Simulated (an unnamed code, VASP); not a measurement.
## InP: VASP beside the unnamed code

```
CELL_PARAMETERS angstrom
0.00000 2.99787 2.99787
2.99787 0.00000 2.99787
2.99787 2.99787 0.00000
ATOMIC_POSITIONS crystal
In 0.00000 0.00000 0.00000
P 0.75000 0.75000 0.75000
```

Change from the starting cell: strain +0.015 along x and y, +0.015 along z, atoms carried along.

Alike in both runs: task single point; functional r2SCAN; k mesh 8 × 8 × 8; occupations gaussian, width 0.05 eV; no spin polarisation.

|  | VASP | unnamed code |
| --- | --- | --- |
| version | VASP 6.6.1 | unnamed code |
| potentials or method | VASP PAW PBE potentials, release 64 (In_d, P) | scalar-relativistic, plane waves, PAW |
| plane-wave cutoff (eV) | 520 | 500 |
| valence electrons in the cell | 18 | 18 |

```tsv
	VASP	unnamed code	unnamed code less VASP
gap on the k mesh at the Fermi level (eV)	0.77	0.77	-0.002
least direct gap on the mesh (eV)	0.77	0.77	-0.002
pressure (GPa)	-2.9	-2.8	+0.10
```

VASP's potentials were made for PBE, not for r2SCAN. The functional is the same, so the differences come from potentials, cutoffs and numerics.

Run times:

- unnamed code: 6.1 s of wall time on 2 threads of an Intel Xeon at 2.5 GHz (Skylake/Cascade Lake), started by `dft run input.yaml --threads 2 --pin off --max-ram 5120MiB --backend cpu --events-out ev --progress --plain --runs-dir out`.

Each run was timed once on a shared host, so it is rough. A run may also have computed things that aren't shown. The unnamed code was a development build.
